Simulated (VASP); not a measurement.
A run of VASP 6.6.1:

Contents of INCAR:

```
SYSTEM = Ba2SO
ALGO = Normal ; EDIFF = 1E-6
ENCUT = 600 ; GGA = PE
GGA_COMPAT = .False. ; ISIF = 2
ISMEAR = 0 ; LASPH = .True.
LCHARG = .False. ; LREAL = .False.
LWAVE = .False. ; NBANDS = 24
NELM = 120 ; PREC = Accurate
SIGMA = 0.01
```

KPOINTS

```
k-points
0
Gamma
  4 4 4
  0 0 0
```

File POSCAR:

```
Ba2SO
1.0
    4.2930151414      0.0000000000      0.0000000000
    0.0000000000      4.2930151414      0.0000000000
    0.0000000000      0.0000000000      6.0775336327
O Ba S
1 2 1
Direct
    0.0000000000      0.0000000000      0.0000000000
    0.0000000000      0.0000000000      0.5000000000
    0.5000000000      0.5000000000      0.0000000000
    0.5000000000      0.5000000000      0.5000000000
```

Potentials or basis: VASP PAW PBE potentials, release 64 (O, Ba_sv, S).

Launch:

```console
$ cat potpaw_PBE.64/O/POTCAR potpaw_PBE.64/Ba_sv/POTCAR potpaw_PBE.64/S/POTCAR > POTCAR
$ mpirun -np 1 vasp_std > vasp.out
```

Hardware: 1 thread of Intel(R) Xeon(R) Processor (Emerald Rapids), with other jobs on the host.

Task: Estimate the wall time of this run.

Result: Wall time 68 s on 1 thread of Intel(R) Xeon(R) Processor (Emerald Rapids), on a shared host, peak memory 0.27 GiB. Counts: scf iterations 14, k points 18.
